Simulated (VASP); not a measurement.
# Ga2PN (P-6m2) in VASP: single point with PBE

Aim: the single point of Ga2PN with PBE.

Program: VASP 6.6.1. These are calculated values, not measurements. Logs are shortened: lines on timing, memory, paths and dates and some standing lists are left out, and cuts for length are marked.

## (1) The cell of the first run

The structure is hexagonal, space group P-6m2 (No. 187). Conventional cell: a = 3.219 Å, b = 3.219 Å, c = 6.024 Å, α = 90.00°, β = 90.00°, γ = 120.00°. Within 3.0 Å of Ga (site symmetry 3m) lie 3 N at 2.26 Å and 3 P at 2.54 Å and 1 Ga at 2.57 Å. P (site symmetry -6m2) has 6 Ga at 2.54 Å and 6 P at 3.22 Å within 3.3 Å. N (site symmetry -6m2) has 6 Ga at 2.26 Å within 3.0 Å.

## (2) Single point, PBE

INCAR

```
PREC = Accurate
ENCUT = 520
EDIFF = 1E-7
ISMEAR = 0
SIGMA = 0.2
LREAL = F
LASPH = T
NELM = 80
ALGO = Normal
ISIF = 2
LWAVE = F
LCHARG = T
GGA = PE
LELF = T
LVHAR = T
NBANDS = 46
```

KPOINTS

```
regular mesh
0
Gamma
  6 4 4
```

POSCAR

```
Ga2PN
1.0
    1.6096596670     -2.7880123260      0.0000000000
   -4.8289790008     -2.7880123261      0.0000000000
    0.0000000000      0.0000000000     -6.0235027318
Ga P N
4 2 2
Direct
    1.0000000000      0.6666666667      0.2131611803
    0.5000000000      0.1666666667      0.2131611803
    1.0000000000      0.6666666667      0.7868388197
    0.5000000000      0.1666666667      0.7868388197
    0.5000000000      0.8333333333      0.5000000000
    1.0000000000      0.3333333333      0.5000000000
    0.5000000000      0.5000000000      0.0000000000
    0.0000000000      0.0000000000      0.0000000000
```

Potentials or basis: VASP PAW PBE potentials, release 64 (Ga_d, P, N).

Run with:

```console
> cat potpaw_PBE.64/Ga_d/POTCAR potpaw_PBE.64/P/POTCAR potpaw_PBE.64/N/POTCAR > POTCAR
> mpirun -np 1 vasp_std > vasp.out
```

OUTCAR:

```text
PREC = Accurate
   ENCUT = 520
   EDIFF = 1E-7
   ISMEAR = 0
   LREAL = F
   LASPH = T
   NELM = 80
   ISIF = 2
   GGA = PE

 ion  position               nearest neighbor table
   1  0.000  0.667  0.213-   8 2.26   7 2.26   7 2.26   5 2.54   5 2.54   6 2.54   3 2.57
   2  0.500  0.167  0.213-   7 2.26   8 2.26   8 2.26   6 2.54   6 2.54   5 2.54   4 2.57
   3  0.000  0.667  0.787-   8 2.26   7 2.26   7 2.26   5 2.54   5 2.54   6 2.54   1 2.57
   4  0.500  0.167  0.787-   7 2.26   8 2.26   8 2.26   6 2.54   6 2.54   5 2.54   2 2.57
   5  0.500  0.833  0.500-   1 2.54   3 2.54   1 2.54   3 2.54   2 2.54   4 2.54
   6  0.000  0.333  0.500-   2 2.54   4 2.54   2 2.54   4 2.54   3 2.54   1 2.54
   7  0.500  0.500  0.000-   2 2.26   4 2.26   3 2.26   1 2.26   1 2.26   3 2.26
   8  0.000  0.000  0.000-   1 2.26   3 2.26   2 2.26   4 2.26   2 2.26   4 2.26

  LATTYP: Found a simple orthorhombic cell.
 ALAT       =     3.2193193339
 B/A-ratio  =     1.7320508076
 C/A-ratio  =     1.8710485376

  Lattice vectors:

 A1 = (   1.6096596670,  -2.7880123260,   0.0000000000)
 A2 = (  -4.8289790008,  -2.7880123261,   0.0000000000)
 A3 = (   0.0000000000,   0.0000000000,  -6.0235027318)

Analysis of symmetry for initial positions (statically):
=====================================================================
 Subroutine PRICEL returns following result:

  LATTYP: Found a hexagonal cell.
 ALAT       =     3.2193193339
 C/A-ratio  =     1.8710485376

  Lattice vectors:

 A1 = (  -1.6096596670,   2.7880123260,   0.0000000000)
 A2 = (   3.2193193339,   0.0000000000,   0.0000000000)
 A3 = (   0.0000000000,   0.0000000000,  -6.0235027318)

   2 primitive cells build up your supercell.

 Routine SETGRP: Setting up the symmetry group for a
 simple orthorhombic supercell.

 Subroutine GETGRP returns: Found  4 space group operations
 (whereof  4 operations were pure point group operations)
 out of a pool of  8 trial point group operations.

The static configuration has the point symmetry C_2v.

Analysis of symmetry for dynamics (positions and initial velocities):
=====================================================================
 Subroutine PRICEL returns following result:

  LATTYP: Found a hexagonal cell.
 ALAT       =     3.2193193339
 C/A-ratio  =     1.8710485376

  Lattice vectors:

 A1 = (  -1.6096596670,   2.7880123260,   0.0000000000)
 A2 = (   3.2193193339,   0.0000000000,   0.0000000000)
 A3 = (   0.0000000000,   0.0000000000,  -6.0235027318)

[... 112 lines left out ...]
   NELM   =     80;   NELMIN=  2; NELMDL= -5     # of ELM steps
   EDIFF  = 0.1E-06   stopping-criterion for ELM
   LREAL  =      F    real-space projection
   EDIFFG = 0.1E-05   stopping-criterion for IOM
   NSW    =      0    number of steps for IOM
   IBRION =     -1    ionic relax: 0-MD 1-quasi-New 2-CG
   NFREE  =      0    steps in history (QN), initial steepest desc. (CG)
   ISIF   =      2    stress and relaxation
   ISYM   =      2    0-nonsym 1-usesym 2-fastsym
   POTIM  = 0.5000    time-step for ionic-motion
   TEBEG  =    0.0;   TEEND  =   0.0 temperature during run
   PSTRESS=    0.0 pullay stress
   NELECT =      72.0000    total number of electrons
   NUPDOWN=      -1.0000    fix difference up-down
   EMIN   =  10.00;   EMAX   =-10.00  energy-range for DOS
   EFERMI =   0.00;   METHOD = LEGACY
   ISMEAR =     0;   SIGMA  =   0.20  broadening in eV -4-tet -1-fermi 0-gaus
   EFERMI_NEDOS =   21; number of points for ismear=-14 and -15
   IALGO  =     38    algorithm
   IMIX   =      4    mixing-type and parameters
     AMIX     =   0.40;   BMIX     =  1.00
     AMIX_MAG =   1.60;   BMIX_MAG =  1.00
  volume/ion in A,a.u.               =      13.52        91.21
  Fermi-wavevector in a.u.,A,eV,Ry     =   1.429573  2.701502 27.805946  2.043679
  Thomas-Fermi vector in A             =   2.549512
   LORBIT       =      0    0 simple, 1 ext, 2 COOP (PROOUT), +10 PAW based schemes
   GGA     = PE    functional components
   LHFCALC =     F    Hartree Fock is set to
   AEXX    =    0.0000 exact exchange contribution
   IVDW    =     0    specifies the selected vdW correction
   LEPSILON=     F    determine dielectric tensor
   LRPA    =     F    only Hartree local field effects (RPA)
 non-spin polarized calculation
 Gauss-broadening in eV      SIGMA  =   0.20
  energy-cutoff  :      520.00
  volume of cell :      108.13
 maximum number of plane-waves:      2940
 NGX is ok and might be reduce to    24
   NGX = 11   NGY = 21   NGZ = 23

 number of electron      71.9999993 magnetization

 Free energy of the ion-electron system (eV)
  ---------------------------------------------------
  ext. energy  EPLUGINS =         0.00000000
  ---------------------------------------------------
  free energy    TOTEN  =       -36.64001021 eV

  energy without entropy =      -36.57070940  energy(sigma->0) =      -36.60535980

 E-fermi :   7.3725     XC(G=0): -11.6819

 val. band max:        7.3670865638   @ k =   0.5000  -0.0000   0.2500
 cond. band min:       7.3877179942   @ k =   0.5000   0.5000   0.0000
 fundamental gap:      0.0206314304
 Fermi energy:         7.3724995084

 k-point     1 :       0.0000    0.0000    0.0000
  band No.  band energies     occupation
      1      -8.6852      2.00000
      2      -8.4728      2.00000
      3      -7.8767      2.00000
      4      -7.8568      2.00000
      5      -7.7591      2.00000
      6      -7.7545      2.00000
[... 1165 lines left out ...]
     45      12.9532      0.00000
     46      12.9532      0.00000

 [... further k-points ...]
[... 5 lines left out ...]
  --------------------------------------------------------------------------------------
  -------------------------------------------------------------------------------------
  Total        0.4652827      0.1662867      0.2103230      0.2589381      0.0000000      0.0000000
  in kB        6.8942910      2.4639410      3.1164452      3.8367957      0.0000000      0.0000000
  external PRESSURE =       4.1582257 kB  Pullay stress =       0.0000000 kB

 VOLUME and BASIS-vectors are now :
 -----------------------------------------------------------------------------
  energy-cutoff  :      520.00
  volume of cell :      108.13
      direct lattice vectors                 reciprocal lattice vectors
     1.609659667 -2.788012326  0.000000000     0.155312334 -0.269008854  0.000000000
    -4.828979001 -2.788012326  0.000000000    -0.155312334 -0.089669618  0.000000000
     0.000000000  0.000000000 -6.023502732     0.000000000  0.000000000 -0.166016360

 POSITION                                       TOTAL-FORCE (eV/Angst)
 -----------------------------------------------------------------------------------
     -3.21932     -1.85867     -1.28398         0.003885      0.002243     -0.035388
     -0.00000     -1.85867     -1.28398         0.003885      0.002243     -0.035388
     -3.21932     -1.85867     -4.73953         0.003885      0.002243      0.035388
     -0.00000     -1.85867     -4.73953         0.003885      0.002243      0.035388
     -3.21932     -3.71735     -3.01175        -0.009726     -0.005615      0.000000
     -1.60966     -0.92934     -3.01175        -0.009726     -0.005615      0.000000
     -1.60966     -2.78801      0.00000         0.001957      0.001130     -0.000000
      0.00000      0.00000      0.00000         0.001957      0.001130      0.000000
 -----------------------------------------------------------------------------------
    total drift:                               -0.000136     -0.000078     -0.000000

  FREE ENERGIE OF THE ION-ELECTRON SYSTEM (eV)
  ---------------------------------------------------
  free  energy   TOTEN  =       -36.6400102099 eV

  energy  without entropy=      -36.5707093971  energy(sigma->0) =      -36.60535980
```

OSZICAR:

```text
N       E                     dE             d eps       ncg     rms          rms(c)
DAV:   1     0.702625933145E+03    0.70263E+03   -0.32266E+04  3562   0.272E+03
DAV:   2     0.887014542748E+02   -0.61392E+03   -0.58915E+03  3408   0.676E+02
DAV:   3    -0.304846845280E+02   -0.11919E+03   -0.11490E+03  3880   0.194E+02
DAV:   4    -0.396805960563E+02   -0.91959E+01   -0.89977E+01  4258   0.531E+01
DAV:   5    -0.400234061985E+02   -0.34281E+00   -0.34191E+00  4246   0.103E+01    0.114E+01
DAV:   6    -0.368762488404E+02    0.31472E+01   -0.14587E+01  5790   0.334E+01    0.571E+00
DAV:   7    -0.366517338775E+02    0.22451E+00   -0.27573E+00  4148   0.917E+00    0.328E+00
DAV:   8    -0.366552920011E+02   -0.35581E-02   -0.61593E-01  4192   0.349E+00    0.157E+00
DAV:   9    -0.366410634371E+02    0.14229E-01   -0.67974E-02  4702   0.218E+00    0.429E-01
DAV:  10    -0.366397235291E+02    0.13399E-02   -0.17269E-02  4474   0.908E-01    0.167E-01
DAV:  11    -0.366399891650E+02   -0.26564E-03   -0.31989E-03  4018   0.323E-01    0.139E-01
DAV:  12    -0.366400234697E+02   -0.34305E-04   -0.50383E-04  4042   0.125E-01    0.409E-02
DAV:  13    -0.366400129736E+02    0.10496E-04   -0.61031E-05  4698   0.651E-02    0.145E-02
DAV:  14    -0.366400113454E+02    0.16283E-05   -0.11239E-05  4000   0.185E-02    0.100E-02
DAV:  15    -0.366400106516E+02    0.69379E-06   -0.17358E-06  4238   0.593E-03    0.446E-03
DAV:  16    -0.366400102663E+02    0.38531E-06   -0.88894E-07  3382   0.462E-03    0.461E-04
DAV:  17    -0.366400102099E+02    0.56330E-07   -0.17491E-07  2788   0.240E-03
   1 F= -.36640010E+02 E0= -.36605360E+02  d E =-.693008E-01
```

Wall time 1.7 min (1 thread of Intel Xeon 6975P-C (Granite Rapids), shared host); peak memory 0.3 GiB.

Results:

| Item | Value |
| --- | --- |
| Free energy | -36.6400 eV |
| Pressure | 0.4 GPa |
| Largest force | 0.036 eV/Å |
| Band gap on the k mesh | zero (band 36 reaches 8.27 eV, above the bottom of band 37 at 6.40 eV) |

Forces in eV/Å, atoms in the order of the input:
```
Ga   0.004  0.002 -0.035
Ga   0.004  0.002 -0.035
Ga   0.004  0.002  0.035
Ga   0.004  0.002  0.035
P   -0.010 -0.006  0.000
P   -0.010 -0.006  0.000
N    0.002  0.001  0.000
N    0.002  0.001  0.000
```
